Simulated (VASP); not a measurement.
# LiHF2 (P-1) in VASP: a series of runs

The runs below take LiHF2 through single point, with PBEsol.

All numbers are computed with VASP 6.6.1; they aren't measurements. Logs are shortened: lines on timing, memory, paths and dates and some standing lists are left out, and cuts for length are marked.

## 1. The cell of the first run

The typed cell holds 4 atoms: a = 4.815 Å, b = 4.559 Å, c = 4.688 Å, α = 36.97°, β = 35.94°, γ = 36.39°.

## 2. Single point, PBEsol (strain +0.0937 x Voigt [0, 0, 0, 0, 1, 0])

INCAR

```
SYSTEM = LiHF2
PREC     = Accurate       ! precision mode
ENCUT    = 520            ! plane-wave cutoff, eV
EDIFF    = 1E-6           ! SCF threshold, eV
ISMEAR   = 0              ! smearing method
SIGMA    = 0.05           ! smearing width, eV
LREAL    = .FALSE.        ! projectors in reciprocal space
LASPH    = .TRUE.         ! aspherical terms in the spheres
NELM     = 100            ! most SCF steps
ALGO     = Fast           ! electronic algorithm
ISIF     = 2              ! what is computed and relaxed
LWAVE    = .FALSE.        ! write WAVECAR
LCHARG   = .FALSE.        ! write CHGCAR
GGA      = PS             ! functional
NBANDS   = 17             ! bands
```

KPOINTS

```
Automatic mesh
0
G
  9 9 9
  0 0 0
```

POSCAR

```
LiHF2
1.0
    1.6715629541      0.8469633691      4.4354169052
   -1.2624042207      0.8469633691      4.2979605430
    0.2045793667     -1.6939267382      4.3666887241
Li H F
1 1 2
Direct
    0.0000000000      0.0000000000      0.0000000000
    0.5000000000      0.5000000000      0.5000000000
    0.4133018800      0.4133018800      0.4133018800
    0.5866981200      0.5866981200      0.5866981200
```

Potentials or basis: VASP PAW PBE potentials, release 64 (Li_sv, H, F).

Run with:

```
$ cat potpaw_PBE.64/Li_sv/POTCAR potpaw_PBE.64/H/POTCAR potpaw_PBE.64/F/POTCAR > POTCAR
$ mpirun -np 1 vasp_std > vasp.out
```

OUTCAR:

```text
SYSTEM = LiHF2
   PREC = Accurate
   ENCUT = 520
   EDIFF = 1E-6
   ISMEAR = 0
   LREAL = .FALSE.
   LASPH = .TRUE.
   NELM = 100
   ISIF = 2
   GGA = PS

 ion  position               nearest neighbor table
   1  0.000  0.000  0.000-   4 1.92   3 1.92   3 1.99   4 1.99   3 2.06   4 2.06
   2  0.500  0.500  0.500-   3 1.14   4 1.14
   3  0.413  0.413  0.413-   2 1.14   1 1.92   1 1.99   1 2.06
   4  0.587  0.587  0.587-   2 1.14   1 1.92   1 1.99   1 2.06

  LATTYP: Found a triclinic cell.
 ALAT       =     2.9347720433
 B/A-ratio  =     1.0000000000
 C/A-ratio  =     1.5534050792
 COS(alpha) =     0.0445094646
 COS(beta)  =     0.2771875556
 COS(gamma) =     0.4991773555

  Lattice vectors:

 A1 = (   1.4669835874,  -2.5408901073,   0.0687281811)
 A2 = (  -1.4669835874,  -2.5408901073,  -0.0687281811)
 A3 = (   1.2624042207,  -0.8469633691,  -4.2979605430)

Analysis of symmetry for initial positions (statically):
=====================================================================
 Subroutine PRICEL returns:
 Original cell was already a primitive cell.

 Routine SETGRP: Setting up the symmetry group for a
 triclinic supercell.

 Subroutine GETGRP returns: Found  2 space group operations
 (whereof  2 operations were pure point group operations)
 out of a pool of  2 trial point group operations.

The static configuration has the point symmetry S_2 .

Analysis of symmetry for dynamics (positions and initial velocities):
=====================================================================
 Subroutine PRICEL returns:
 Original cell was already a primitive cell.

 Routine SETGRP: Setting up the symmetry group for a
 triclinic supercell.

 Subroutine GETGRP returns: Found  2 space group operations
 (whereof  2 operations were pure point group operations)
 out of a pool of  2 trial point group operations.

The dynamic configuration has the point symmetry S_2 .

 Subroutine INISYM returns: Found  2 space group operations
 (whereof  2 operations are pure point group operations),
 and found     1 'primitive' translations

----------------------------------------------------------------------------------------

                                     Primitive cell

  volume of cell :      32.4817

  direct lattice vectors                    reciprocal lattice vectors
     1.671562954  0.846963369  4.435416905     0.338001011  0.196781434  0.060500145
    -1.262404221  0.846963369  4.297960543    -0.345169380  0.196781434  0.092506678
     0.204579367 -1.693926738  4.366688724    -0.003584185 -0.393562869  0.076503411

  length of vectors
     4.815017423  4.558889798  4.688199113     0.395762408  0.407948918  0.400945570

  position of ions in fractional coordinates (direct lattice)
     0.000000000  0.000000000  0.000000000
     0.500000000  0.500000000  0.500000000
     0.413301880  0.413301880  0.413301880
     0.586698120  0.586698120  0.586698120

  ion indices of the primitive-cell ions
   primitive index   ion index
                 1           1
                 2           2
                 3           3
                 4           4

----------------------------------------------------------------------------------------

 KPOINTS: Automatic mesh

Automatic generation of k-mesh.
 Grid dimensions read from file:
 generate k-points for:    9    9    9

 Generating k-lattice:

  Cartesian coordinates                     Fractional coordinates (reciprocal lattice)
     0.037555668  0.021864604  0.006722238     0.111111111  0.000000000  0.000000000
    -0.038352153  0.021864604  0.010278520    -0.000000000  0.111111111 -0.000000000
    -0.000398243 -0.043729208  0.008500379     0.000000000  0.000000000  0.111111111

  Length of vectors
     0.043973601  0.045327658  0.044549508

  Shift w.r.t. Gamma in fractional coordinates (k-lattice)
     0.000000000  0.000000000  0.000000000

 Subroutine IBZKPT returns following result:
 ===========================================

 Found    365 irreducible k-points:

 Following reciprocal coordinates:
            Coordinates               Weight
  0.000000  0.000000  0.000000      1.000000
  0.111111  0.000000  0.000000      2.000000
  0.222222 -0.000000 -0.000000      2.000000
  0.333333 -0.000000  0.000000      2.000000
  0.444444 -0.000000 -0.000000      2.000000
 -0.000000  0.111111  0.000000      2.000000
[... 16 lines left out ...]
 -0.111111  0.222222  0.000000      2.000000
  0.000000  0.333333  0.000000      2.000000
 [... further k-points ...]
   k-points           NKPTS =    365   k-points in BZ     NKDIM =    365   number of bands    NBANDS=     17
   number of dos      NEDOS =    301   number of ions     NIONS =      4
   total plane-waves  NPLWV =  46656
   dimension x,y,z NGX =    36 NGY =   36 NGZ =   36
   dimension x,y,z NGXF=    72 NGYF=   72 NGZF=   72
   ions per type =               1   1   2
   NGX,Y,Z   is equivalent  to a cutoff of  12.43, 13.13, 12.77 a.u.
   NGXF,Y,Z  is equivalent  to a cutoff of  24.86, 26.26, 25.53 a.u.
 SYSTEM =  LiHF2
   PREC   = accura    normal or accurate (medium, high low for compatibility)
   ISTART =      0    job   : 0-new  1-cont  2-samecut
   ICHARG =      2    charge: 1-file 2-atom 10-const
   ISPIN  =      1    spin polarized calculation?
   LNONCOLLINEAR =      F non collinear calculations
   LSORBIT =      F    spin-orbit coupling
   LASPH  =      T    aspherical Exc in radial PAW
   ENCUT  =  520.0 eV  38.22 Ry    6.18 a.u.   8.95  8.48  8.72*2*pi/ulx,y,z
   NELM   =    100;   NELMIN=  2; NELMDL= -5     # of ELM steps
   EDIFF  = 0.1E-05   stopping-criterion for ELM
   LREAL  =      F    real-space projection
   EDIFFG = 0.1E-04   stopping-criterion for IOM
   NSW    =      0    number of steps for IOM
   IBRION =     -1    ionic relax: 0-MD 1-quasi-New 2-CG
   NFREE  =      0    steps in history (QN), initial steepest desc. (CG)
   ISIF   =      2    stress and relaxation
   ISYM   =      2    0-nonsym 1-usesym 2-fastsym
   POTIM  = 0.5000    time-step for ionic-motion
   TEBEG  =    0.0;   TEEND  =   0.0 temperature during run
   PSTRESS=    0.0 pullay stress
   NELECT =      18.0000    total number of electrons
   NUPDOWN=      -1.0000    fix difference up-down
   EMIN   =  10.00;   EMAX   =-10.00  energy-range for DOS
   EFERMI =   0.00;   METHOD = LEGACY
   ISMEAR =     0;   SIGMA  =   0.05  broadening in eV -4-tet -1-fermi 0-gaus
   EFERMI_NEDOS =   21; number of points for ismear=-14 and -15
   IALGO  =     68    algorithm
   IMIX   =      4    mixing-type and parameters
     AMIX     =   0.40;   BMIX     =  1.00
     AMIX_MAG =   1.60;   BMIX_MAG =  1.00
  volume/ion in A,a.u.               =       8.12        54.80
  Fermi-wavevector in a.u.,A,eV,Ry     =   1.344681  2.541079 24.601610  1.808167
  Thomas-Fermi vector in A             =   2.472655
   LORBIT       =      0    0 simple, 1 ext, 2 COOP (PROOUT), +10 PAW based schemes
   GGA     = PS    functional components
   LHFCALC =     F    Hartree Fock is set to
   AEXX    =    0.0000 exact exchange contribution
   IVDW    =     0    specifies the selected vdW correction
   LEPSILON=     F    determine dielectric tensor
   LRPA    =     F    only Hartree local field effects (RPA)
 non-spin polarized calculation
 RMM-DIIS sequential band-by-band and
 Gauss-broadening in eV      SIGMA  =   0.05
  energy-cutoff  :      520.00
  volume of cell :       32.48
 maximum number of plane-waves:       895
   NGX = 17   NGY = 17   NGZ = 17

 number of electron      17.9999997 magnetization

 Free energy of the ion-electron system (eV)
  ---------------------------------------------------
  ext. energy  EPLUGINS =         0.00000000
  ---------------------------------------------------
  free energy    TOTEN  =       -18.57013006 eV

  energy without entropy =      -18.57013006  energy(sigma->0) =      -18.57013006

 E-fermi :  -2.3115     XC(G=0):  -9.4619

 val. band max:       -2.5717147217   @ k =   0.4444   0.4444   0.4444
 cond. band min:       5.6109879243   @ k =   0.0000   0.0000   0.0000
 fundamental gap:      8.1827026459
 Fermi energy:        -2.3114944391

 k-point     1 :       0.0000    0.0000    0.0000
  band No.  band energies     occupation
      1     -42.4705      2.00000
      2     -23.7063      2.00000
      3     -22.2025      2.00000
      4      -8.4553      2.00000
      5      -3.1899      2.00000
      6      -2.9887      2.00000
[... 9 lines left out ...]
     16      21.1716      0.00000
     17      21.5769      0.00000

 k-point     2 :       0.1111    0.0000    0.0000
  band No.  band energies     occupation
      1     -42.4664      2.00000
      2     -23.6725      2.00000
      3     -22.1813      2.00000
      4      -8.4043      2.00000
      5      -3.5084      2.00000
      6      -3.0768      2.00000
[... 9 lines left out ...]
     16      19.2486      0.00000
     17      21.5024      0.00000

 k-point     3 :       0.2222   -0.0000   -0.0000
  band No.  band energies     occupation
      1     -42.4561      2.00000
      2     -23.5847      2.00000
      3     -22.1274      2.00000
      4      -8.2719      2.00000
      5      -4.1750      2.00000
      6      -3.4537      2.00000
[... 9 lines left out ...]
     16      17.7258      0.00000
     17      21.2775      0.00000

 k-point     4 :       0.3333   -0.0000    0.0000
  band No.  band energies     occupation
      1     -42.4444      2.00000
      2     -23.4811      2.00000
      3     -22.0673      2.00000
      4      -8.1158      2.00000
      5      -4.8075      2.00000
      6      -3.9279      2.00000
[... 9 lines left out ...]
     16      17.3304      0.00000
     17      19.7917      0.00000
[... 343 lines left out ...]
      1     -42.4406      2.00000
      2     -23.3994      2.00000
      3     -22.0759      2.00000
      4      -7.9969      2.00000
      5      -4.6069      2.00000
      6      -4.3462      2.00000
[... 9 lines left out ...]
     16      16.8023      0.00000
     17      21.6958      0.00000

 k-point    23 :      -0.1111    0.2222    0.0000
  band No.  band energies     occupation
      1     -42.4495      2.00000
      2     -23.4880      2.00000
      3     -22.1114      2.00000
      4      -8.1381      2.00000
      5      -4.3392      2.00000
      6      -3.9848      2.00000
[... 9 lines left out ...]
     16      17.3463      0.00000
     17      21.7876      0.00000

 k-point    24 :       0.0000    0.3333    0.0000
  band No.  band energies     occupation
      1     -42.4465      2.00000
      2     -23.4254      2.00000
      3     -22.1231      2.00000
      4      -8.0316      2.00000
      5      -4.7456      2.00000
      6      -3.8656      2.00000
[... 9 lines left out ...]
     16      17.4932      0.00000
     17      20.9959      0.00000

 [... further k-points ...]

------------------------ aborting loop because EDIFF is reached ----------------------------------------

  FORCE on cell =-STRESS in cart. coord.  units (eV):
  Direction    XX          YY          ZZ          XY          YZ          ZX
  --------------------------------------------------------------------------------------
  -------------------------------------------------------------------------------------
  Total        0.4010947      0.3460886      0.6457738      0.0475382     -0.0243205     -0.4843886
  in kB       19.7841970     17.0709916     31.8531156      2.3448455     -1.1996214    -23.8927092
  external PRESSURE =      22.9027681 kB  Pullay stress =       0.0000000 kB

 VOLUME and BASIS-vectors are now :
 -----------------------------------------------------------------------------
  energy-cutoff  :      520.00
  volume of cell :       32.48
      direct lattice vectors                 reciprocal lattice vectors
     1.671562954  0.846963369  4.435416905     0.338001011  0.196781434  0.060500145
    -1.262404221  0.846963369  4.297960543    -0.345169380  0.196781434  0.092506678
     0.204579367 -1.693926738  4.366688724    -0.003584185 -0.393562869  0.076503411

 POSITION                                       TOTAL-FORCE (eV/Angst)
 -----------------------------------------------------------------------------------
      0.00000      0.00000      0.00000         0.000000     -0.000000     -0.000000
      0.30687      0.00000      6.55003         0.000000     -0.000000     -0.000000
      0.25366      0.00000      5.41428        -0.200714     -0.008137     -0.039907
      0.36008      0.00000      7.68578         0.200714      0.008137      0.039907
 -----------------------------------------------------------------------------------
    total drift:                                0.000000     -0.000000      0.000000

  FREE ENERGIE OF THE ION-ELECTRON SYSTEM (eV)
  ---------------------------------------------------
  free  energy   TOTEN  =       -18.5701300630 eV

  energy  without entropy=      -18.5701300630  energy(sigma->0) =      -18.57013006
```

It took 3.1 min on 1 thread of Intel Xeon 6975P-C (Granite Rapids), shared host; peak memory 0.33 GiB.

What came out:

* Free energy: -18.5701 eV
* Largest force: 0.205 eV/Å
* Band gap on the k mesh: 8.18 eV (least direct gap 8.48 eV)

Forces in eV/Å, atoms in the order of the input:
```
Li   0.000  0.000  0.000
H    0.000  0.000  0.000
F   -0.201 -0.008 -0.040
F    0.201  0.008  0.040
```

Caveat: the cell differs from its parent crystal (strain +0.0937 x Voigt [0, 0, 0, 0, 1, 0]); the cutoff is under 1.25 times the usual one of these potentials, so pressure, stress and relaxed cells hold a basis-set (Pulay) error; the PAW data sets were made with another functional, which shifts forces and pressure a little; an odd mesh through Γ misses points on the zone boundary, where band edges can lie.

## 3. Single point, PBEsol (strain -0.1500 x Voigt [0, 0, 0, 0, 1, 0])

INCAR

```
PREC = Accurate
ENCUT = 520
EDIFF = 1E-7
ISMEAR = 0
SIGMA = 0.05
LREAL = False
LASPH = True
NELM = 100
ALGO = Fast
ISIF = 2
LWAVE = False
LCHARG = False
GGA = PS
NBANDS = 17
```

KPOINTS

```
regular mesh
0
Gamma
  9 9 9
```

POSCAR

```
LiHF2
1.0
    1.1394819331      0.8469633691      4.2566649550
   -1.7944852417      0.8469633691      4.4767124932
   -0.3275016543     -1.6939267382      4.3666887241
Li H F
1 1 2
Direct
    0.0000000000      0.0000000000      0.0000000000
    0.5000000000      0.5000000000      0.5000000000
    0.4133018800      0.4133018800      0.4133018800
    0.5866981200      0.5866981200      0.5866981200
```

Potentials or basis: VASP PAW PBE potentials, release 64 (Li_sv, H, F).

Run with:

```
$ cat potpaw_PBE.64/Li_sv/POTCAR potpaw_PBE.64/H/POTCAR potpaw_PBE.64/F/POTCAR > POTCAR
$ mpirun -np 1 vasp_std > vasp.out
```

It took 3.7 min on 1 thread of Intel Xeon 6975P-C (Granite Rapids), shared host; peak memory 0.33 GiB.

The run converged. Its results:

| Property | Result |
| --- | --- |
| Free energy | -18.5313 eV |
| Largest force | 0.348 eV/Å |
| Band gap on the k mesh | 8.14 eV (least direct gap 8.47 eV) |

Forces in eV/Å, atoms in the order of the input:
```
Li   0.000  0.000  0.000
H    0.000  0.000  0.000
F    0.332 -0.021  0.105
F   -0.332  0.021 -0.105
```

Levels at points of the mesh, in eV from the valence-band top:
```
           k point  band 7  band 8  band 9  band 10  band 11  band 12
(0.00, 0.00, 0.00)   -0.40   -0.34   -0.32     8.14    12.91    16.97
```

Caveat: the cell differs from its parent crystal (strain -0.1500 x Voigt [0, 0, 0, 0, 1, 0]); the cutoff is under 1.25 times the usual one of these potentials, so pressure, stress and relaxed cells hold a basis-set (Pulay) error; the PAW data sets were made with another functional, which shifts forces and pressure a little; an odd mesh through Γ misses points on the zone boundary, where band edges can lie.

## 4. Single point, PBEsol (strain +0.1125 x Voigt [0, 0, 0, 0, 1, 0])

INCAR

```
  PREC = Accurate
  ENCUT = 520
  EDIFF = 1E-6
  ISMEAR = 0
  SIGMA = 0.05
  LREAL = False
  LASPH = True
  NELM = 100
  ALGO = Fast
  ISIF = 2
  LWAVE = False
  LCHARG = False
  GGA = PS
  NBANDS = 17
```

KPOINTS

```
Automatic mesh
0
Gamma
  9 9 9
```

POSCAR

```
LiHF2
1.0
    1.7126098281      0.8469633691      4.4492065509
   -1.2213573467      0.8469633691      4.2841708973
    0.2456262407     -1.6939267382      4.3666887241
Li H F
1 1 2
Direct
    0.0000000000      0.0000000000      0.0000000000
    0.5000000000      0.5000000000      0.5000000000
    0.4133018800      0.4133018800      0.4133018800
    0.5866981200      0.5866981200      0.5866981200
```

Run with:

```
$ cat potpaw_PBE.64/Li_sv/POTCAR potpaw_PBE.64/H/POTCAR potpaw_PBE.64/F/POTCAR > POTCAR
$ mpirun -np 1 vasp_std > vasp.out
```

Run time: 3.1 min. Hardware: 1 thread of Intel Xeon 6975P-C (Granite Rapids), shared host; peak memory 0.32 GiB.

Results (log left out):

- Free energy: -18.5594 eV
- Largest force: 0.243 eV/Å
- Band gap on the k mesh: 8.17 eV (least direct gap 8.48 eV)

Forces in eV/Å, atoms in the order of the input:
```
Li   0.000  0.000  0.000
H    0.000  0.000  0.000
F   -0.243 -0.012  0.001
F    0.243  0.012 -0.001
```

Levels at points of the mesh, in eV from the valence-band top:
```csv
k point,band 5,band 6,band 7,band 8,band 9,band 10,band 11,band 12,band 13,band 14
"(0.00, 0.00, 0.00)",-0.66,-0.43,-0.35,-0.34,-0.31,8.17,12.93,16.99,18.48,19.77
```

Caveat: the cell differs from its parent crystal (strain +0.1125 x Voigt [0, 0, 0, 0, 1, 0]); the cutoff is under 1.25 times the usual one of these potentials, so pressure, stress and relaxed cells hold a basis-set (Pulay) error; the PAW data sets were made with another functional, which shifts forces and pressure a little; an odd mesh through Γ misses points on the zone boundary, where band edges can lie.

## 5. Overview

```tsv
cell	further INCAR settings	gap on the mesh (eV)	largest force (eV/Å)
a = 4.815, b = 4.559, c = 4.688 Å, angles 37.0, 35.9, 36.4°, 4 atoms	ALGO = Fast; EDIFF = 1e-06; NBANDS = 17	8.18	0.20
a = 4.487, b = 4.897, c = 4.695 Å, angles 35.6, 37.2, 36.2°, 4 atoms	ALGO = Fast; EDIFF = 1e-07; NBANDS = 17	8.14	0.35
a = 4.842, b = 4.535, c = 4.690 Å, angles 37.1, 35.8, 36.3°, 4 atoms	ALGO = Fast; EDIFF = 1e-06; NBANDS = 17	8.17	0.24
```

Alike in all rows: task single point; level PBEsol; potentials or basis VASP PAW PBE potentials, release 64 (Li_sv, H, F); no spin polarisation; k mesh 9 × 9 × 9; cutoff (eV) 520; smearing gaussian 0.05 eV.

Caveats: the cutoff is under 1.25 times the usual one of these potentials, so pressure, stress and relaxed cells hold a basis-set (Pulay) error; the PAW data sets were made with another functional, which shifts forces and pressure a little; an odd mesh through Γ misses points on the zone boundary, where band edges can lie.

Total energies depend on the potentials used, so only differences within one code and one set of settings carry meaning.
